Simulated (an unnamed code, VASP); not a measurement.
**Al in VASP and in the unnamed code**

INCAR

```
SYSTEM = Al
PREC     = Accurate       ! precision mode
ENCUT    = 520            ! plane-wave cutoff, eV
EDIFF    = 1E-7           ! SCF threshold, eV
ISMEAR   = 0              ! smearing method
SIGMA    = 0.15           ! smearing width, eV
LREAL    = .False.        ! projectors in reciprocal space
LASPH    = .True.         ! aspherical terms in the spheres
NELM     = 80             ! most SCF steps
ALGO     = Fast           ! electronic algorithm
ISIF     = 2              ! what is computed and relaxed
LWAVE    = .False.        ! write WAVECAR
LCHARG   = .False.        ! write CHGCAR
GGA      = PE             ! functional
IVDW     = 12             ! dispersion correction
NBANDS   = 14             ! bands
```

File KPOINTS:

```
regular mesh
0
Gamma
  18 18 4
  0 0 0
```

The input POSCAR:

```
Al
1.0
    2.7769904488      0.0000000000      0.0000000000
   -1.3884952244      2.4049442747      0.0000000000
    0.0000000000      0.0000000000      9.2410470711
Al
4
Direct
   -0.0431349629      0.0000000000      0.0000000000
    0.3333333333      0.6666666667      0.2500000000
    0.0431349629      0.0000000000      0.5000000000
    0.6666666667      0.3333333333      0.7500000000
```

Input for the unnamed code:

```yaml
crystal:
  lattice:
    - [2.7769904488, 0.0, 0.0]
    - [-1.3884952244, 2.4049442747, 0.0]
    - [0.0, 0.0, 9.2410470711]
  atoms:
    - { symbol: Al, position: [-0.0431349629, 0.0, 0.0] }
    - { symbol: Al, position: [0.3333333333, 0.6666666667, 0.25] }
    - { symbol: Al, position: [0.0431349629, 0.0, 0.5] }
    - { symbol: Al, position: [0.6666666667, 0.3333333333, 0.75] }
basis:
  ecutwfc: 420
kpoints:
  mp_grid: { grid: [18, 18, 4] }
hamiltonian:
  xc: pbe
  pseudopotentials: { kind: paw, paw: { folder: soft_1 } }
  dispersion: d3bj
scf:
  occupations: { method: gaussian, width: 0.15 }
output:
  forces: true
  stress: true
  eigenvalues: true
```

Change from the starting cell: mode 4 frozen in at -0.121 Å, equal normal strain along x and y -0.0133.

Alike in both runs: task single point; functional PBE; dispersion D3(BJ); k mesh 18 × 18 × 4; occupations gaussian, width 0.15 eV; no spin polarisation.

|  | VASP | unnamed code |
| --- | --- | --- |
| version | VASP 6.6.1 | unnamed code |
| potentials or method | VASP PAW PBE potentials, release 64 (Al) | scalar-relativistic, plane waves, PAW |
| plane-wave cutoff (eV) | 520 | 420 |
| valence electrons in the cell | 12 | 12 |

|  | VASP | unnamed code | unnamed code less VASP |
| --- | --- | --- | --- |
| gap on the k mesh at the Fermi level (eV) | none | none | - |
| pressure (GPa) | 2.6 | 2.6 | 0.00 |
| traceless stress, the component that is largest in VASP (GPa) | -0.66 | -0.66 | -0.001 |
| rms of the force components (eV/Å) | 0.044 | 0.044 | +0.0002 |

Atom by atom the forces differ by 0.000 eV/Å (rms over components). A gap of «none» marks a metal or a gap that the smearing closes.

Run times:

|  | VASP | unnamed code |
| --- | --- | --- |
| wall time | not given | 15 s |
| run on | 1 core | 2 threads |
| processor | Intel Xeon Platinum 8259CL (Skylake/Cascade Lake) | Arm Neoverse N1 |
| launch command | `mpirun -np 1 vasp_std > vasp.out` | `dft run input.yaml --threads 2 --pin off --max-ram 4096MiB --backend cpu --events-out ev --progress --plain --runs-dir out` |

Each time is that of a single run on a host shared with other jobs, which can slow it. A run may also have computed things that aren't shown. The unnamed code was a development build.
